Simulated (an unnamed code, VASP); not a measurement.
TaAs: VASP beside the unnamed code

The input INCAR:

```
SYSTEM = TaAs
ALGO = Normal
EDIFF = 1E-6
EDIFFG = -0.003
ENCUT = 520
GGA = PE
IBRION = 2
ISIF = 2
ISMEAR = 0
LASPH = .TRUE.
LCHARG = .FALSE.
LREAL = .FALSE.
LWAVE = .FALSE.
NELM = 80
NSW = 80
PREC = Accurate
SIGMA = 0.05
```

The input KPOINTS:

```
k-points
0
G
  9 9 9
  0 0 0
```

The input POSCAR:

```
TaAs
1.0
   -1.7218133622      1.7218133622      5.8679415361
    1.7218133622     -1.7218133622      5.8679415361
    1.7218133622      1.7218133622     -5.8679415361
Ta As
2 2
Direct
    0.2499673000      0.7499673000      0.5000000000
    0.4999673000      0.4999673000      0.0000000000
    0.8326321200      0.3326321200      0.5000000000
    0.0826321200      0.0826321200      0.0000000000
```

Input for the unnamed code:

```yaml
crystal:
  lattice:
    - [-1.7218133622, 1.7218133622, 5.8679415361]
    - [1.7218133622, -1.7218133622, 5.8679415361]
    - [1.7218133622, 1.7218133622, -5.8679415361]
  atoms:
    - { symbol: Ta, position: [0.2499673, 0.7499673, 0.5] }
    - { symbol: Ta, position: [0.4999673, 0.4999673, 0.0] }
    - { symbol: As, position: [0.83263212, 0.33263212, 0.5] }
    - { symbol: As, position: [0.08263212, 0.08263212, 0.0] }
scf:
  occupations: { method: gaussian, width: 0.05 }
output:
  forces: true
  stress: true
  eigenvalues: true
  write_density: true
  write_potential: true
  elf: true
  volumetric_format: npy
kpoints:
  mp_grid: { grid: [9, 9, 9] }
hamiltonian:
  xc: pbe
relax:
  f_tol: 0.003
  max_steps: 60
```

Alike in both runs: task relaxation of the atoms; functional PBE; k mesh 9 × 9 × 9; occupations gaussian, width 0.05 eV; no spin polarisation.

```csv
,VASP,unnamed code
version,VASP 6.6.1,unnamed code
potentials or method,"VASP PAW PBE potentials, release 64 (Ta_pv, As)","scalar-relativistic, plane waves, PAW"
plane-wave cutoff (eV),520,420
valence electrons in the cell,32,56
```

|  | VASP | unnamed code | unnamed code less VASP |
| --- | --- | --- | --- |
| gap on the k mesh at the Fermi level, each at its own relaxed structure (eV) | 0.01 | 0.01 | +0.007 |

VASP's potentials hold 32 valence electrons a cell and the unnamed code's 56, so a difference there can come from the potentials and not from the codes. The unnamed code's warnings: stress scf threshold loose.

Neither program's run includes spin-orbit coupling.

Cost of the runs:

- unnamed code: 7.2 s of wall time on 8 threads of an Intel Xeon Platinum 8259CL (Skylake/Cascade Lake), started by `dft run input.yaml --threads 8 --pin off --max-ram 32768MiB --backend cpu --events-out ev --progress --plain --runs-dir out`.

Each time is that of a single run on a host shared with other jobs, which can slow it. The unnamed code's time covers its whole relaxation, of 3 steps. The unnamed code was a development build.
